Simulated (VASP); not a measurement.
Set up this calculation in VASP 6.6.1, as the native input.

| Item | Value |
| --- | --- |
| Task | single point |
| Functional | PBE |
| Potentials or basis | VASP PAW PBE potentials, release 64 (Ga_d, P, H) |
| Cutoff | 520 eV |
| k mesh | 1 × 1 × 1 |
| Occupations | gaussian, width 0.05 eV |
| Spin | collinear spin |
| Dipole correction | no |
| Further INCAR settings | LREAL = Auto; ALGO = Normal; EDIFF = 1e-06; NBANDS = 280 |

The structure of Ga27P27H (a cell with a defect) lies in POSCAR:

```
Ga27P27H
1.0
    0.0000000000      8.1757500000      8.1757500000
    8.1757500000      0.0000000000      8.1757500000
    8.1757500000      8.1757500000      0.0000000000
Ga P H
27 27 1
Direct
   -0.0009046767     -0.0026206016      0.0036783803
    0.0002903669      0.0012482311      0.3314759051
   -0.0004651567     -0.0012248659      0.6679788801
    0.0022667254      0.3340416855     -0.0052838818
    0.0002154126      0.3321287173      0.3315399885
   -0.0046538407      0.3272601252      0.6656527160
   -0.0008737753      0.6649640261      0.0036331054
   -0.0005048418      0.6639962881      0.3376182576
   -0.0044632109      0.6767907126      0.6654454720
    0.3331533641     -0.0026121914      0.0036709765
    0.3324373867     -0.0018747672      0.3365409374
    0.3330073630     -0.0020908153      0.6693938747
    0.3330693613      0.3310232796      0.0037322594
    0.3320767182      0.3314310149      0.3377203944
    0.3450114981      0.3272774166      0.6656537949
    0.3325256191      0.6644683636      0.0037887873
    0.3321922637      0.6639946459      0.3376129892
    0.3330417494      0.6649514862      0.6693811089
    0.6662399331     -0.0018415557      0.0026731123
    0.6662035459     -0.0018732410      0.3365416836
    0.6670230345     -0.0012239348      0.6679780392
    0.6654669612      0.3310229241      0.0037385655
    0.6694122739      0.3321346812      0.3315350783
    0.6669301548      0.3314267763      0.6680192506
    0.6655792026      0.6649669573      0.0036334841
    0.6662106875      0.6643697175      0.3365106961
    0.6659373034      0.6649502900      0.6693806889
    0.0834911612      0.0849391543      0.0813851104
    0.0826345742      0.0825819417      0.4173457678
    0.0827169637      0.0790415706      0.7538799250
    0.0834135615      0.4153028832      0.0814272981
    0.0826737989      0.4145734234      0.4159686295
    0.1021666392      0.4339377840      0.6949770975
    0.0826095864      0.7474691803      0.0875619222
    0.0827772090      0.7519614446      0.4157880803
    0.0827524356      0.7494300104      0.7538265883
    0.4163652835      0.0811871650      0.0864996837
    0.4160878278      0.0812868316      0.4198498913
    0.4176733937      0.0790526704      0.7538720447
    0.4155443642      0.4145489420      0.0876512250
    0.4200869709      0.4145690344      0.4159744896
    0.4175807064      0.4146546322      0.7539279274
    0.4156625677      0.7474807870      0.0875552352
    0.4161031156      0.7480125289      0.4198266523
    0.4159087661      0.7478877377      0.7536096734
    0.7492553423      0.0811872220      0.0865023222
    0.7507408381      0.0825881631      0.4173451612
    0.7497103178      0.0815946881      0.7522973790
    0.7531562749      0.4153061945      0.0814219175
    0.7506759150      0.4145613598      0.4173847177
    0.7471344272      0.4146558165      0.7539365431
    0.7492859711      0.7482750700      0.0864578635
    0.7493554705      0.7480160049      0.4198269098
    0.7472995181      0.7494271620      0.7538294804
    0.1546860733      0.4862597280      0.5376352791
```

These files were run (other wordings do the same):

INCAR

```
PREC = Accurate ; ENCUT = 520
EDIFF = 1E-6 ; ISMEAR = 0
SIGMA = 0.05 ; LREAL = Auto
LASPH = T ; NELM = 150
ALGO = Normal ; ISIF = 2
LWAVE = F ; LCHARG = F
ISPIN = 2 ; MAGMOM = 0 0 0 0.11 0 0.2 0 0 0 0 0 0 0 0 0.2 0 0 0 0 0 0 0 0 0 0 0 0 0 0 0 0 0 0.2 0 0 0 0 0 0 0 0 0 0 0 0 0 0 0 0 0 0 0 0 0 0.2
LORBIT = 11 ; GGA = PE
NBANDS = 280 ; NCORE = 4
```

KPOINTS

```
Automatic mesh
0
Gamma
  1 1 1
```

Potentials or basis: VASP PAW PBE potentials, release 64 (Ga_d, P, H).

Command:

```console
$ cat potpaw_PBE.64/Ga_d/POTCAR potpaw_PBE.64/P/POTCAR potpaw_PBE.64/H/POTCAR > POTCAR
$ mpirun -np 4 vasp_gam > vasp.out
```

It gave:

The pressure is 4.4 GPa. The largest force is 0.016 eV/Å. The net moment is 1.00 μB per cell. The site moments are Ga -0.00, +0.02, +0.00, +0.18, +0.01 (each value once); P +0.02, +0.00, +0.03, +0.01, -0.00 (each value once); H +0.03 μB. The valence electrons inside the program's atomic spheres are Ga 11.72, 11.73, 11.67, 11.74, 11.71 (each value once); P 2.57, 2.56 (each value once); H 0.57.

Caveat: the k points lie up to 0.67 Å⁻¹ apart.

Wall time 9.2 min on 4 MPI ranks on Oxide Virtual Turin-like Processor, with other jobs on the host, peak memory 0.6 GiB a rank.
